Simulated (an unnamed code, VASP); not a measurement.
# Two plane-wave programs on Sc3ReBi

Contents of POSCAR:

```
Sc3ReBi
1.0
    4.6053547584      0.0000000000      0.0000000000
    0.0000000000      4.6053547584      0.0000000000
    0.0000000000      0.0000000000      4.6053547584
Sc Re Bi
3 1 1
Direct
    0.0000000000      0.5000000000      0.5000000000
    0.5000000000      0.0000000000      0.5000000000
    0.5000000000      0.5000000000      0.0000000000
    0.0000000000      0.0000000000      0.0000000000
    0.5000000000      0.5000000000      0.5000000000
```

INCAR.step1

```
ALGO = Normal ; EDIFF = 1E-4
ENCUT = 600 ; GGA = PE
ISMEAR = 0 ; LASPH = True
LCHARG = False ; LREAL = False
LWAVE = True ; NELM = 80
PREC = Accurate ; SIGMA = 0.1
```

INCAR.step2

```
ALGO = Normal ; EDIFF = 1E-6
EDIFFG = -0.04 ; ENCUT = 600
IBRION = 2 ; ISIF = 3
ISMEAR = 0 ; ISTART = 1
LASPH = True ; LCHARG = False
LMIXTAU = True ; LREAL = False
LWAVE = False ; METAGGA = R2SCAN
NELM = 80 ; NSW = 90
PREC = Accurate ; SIGMA = 0.1
```

File KPOINTS:

```
k-points
0
Gamma
  4 4 4
```

Input for the unnamed code:

```yaml
crystal:
  lattice:
    - [4.6053547584, 0.0, 0.0]
    - [0.0, 4.6053547584, 0.0]
    - [0.0, 0.0, 4.6053547584]
  atoms:
    - { symbol: Sc, position: [0.0, 0.5, 0.5] }
    - { symbol: Sc, position: [0.5, 0.0, 0.5] }
    - { symbol: Sc, position: [0.5, 0.5, 0.0] }
    - { symbol: Re, position: [0.0, 0.0, 0.0] }
    - { symbol: Bi, position: [0.5, 0.5, 0.5] }
basis:
  ecutwfc: 500
kpoints:
  mp_grid: { grid: [4, 4, 4] }
hamiltonian:
  xc: r2scan
scf:
  occupations: { method: gaussian, width: 0.1 }
  lower_state_search: "off"
output:
  forces: true
  stress: true
  eigenvalues: true
relax:
  adjacent_minimum: "off"
  f_tol: 0.04
  max_steps: 70
  cell: { stress_tol: 0.4 }
```

Alike in both runs: task relaxation of cell and atoms; functional r2SCAN; k mesh 4 × 4 × 4; occupations gaussian, width 0.1 eV; no spin polarisation.

```csv
,VASP,unnamed code
version,VASP 6.6.1,unnamed code
potentials or method,"VASP PAW PBE potentials, release 64 (Sc_sv, Re, Bi_d)","scalar-relativistic, plane waves, PAW"
plane-wave cutoff (eV),600,500
valence electrons in the cell,55,63
```

|  | VASP | unnamed code | unnamed code less VASP |
| --- | --- | --- | --- |
| gap on the k mesh at the Fermi level, each at its own relaxed structure (eV) | none | none | - |
| relaxed volume (Å³/atom) | 28.59 | 28.54 | -0.050 |
| relaxed length of the cell vector where the two differ most in proportion (Å) | 5.229 | 5.226 | -0.0031 |

VASP's potentials were made for PBE, not for r2SCAN. A gap of «none» marks a metal or a gap that the smearing closes. VASP's potentials hold 55 valence electrons a cell and the unnamed code's 63, so a difference there can come from the potentials and not from the codes.

Spin-orbit coupling is off throughout. Noted on VASP's run: the volume moved by over 15 %.

Time and hardware:

- unnamed code: 59 s of wall time on 1 thread of an Arm Neoverse V1, started by `dft run input.yaml --threads 1 --pin off --max-ram 2560MiB --backend cpu --events-out ev --progress --plain --runs-dir out`.

Each time is that of a single run on a shared host, so it is rough. The unnamed code's time covers its whole relaxation, of 6 steps. The unnamed code was a development build.
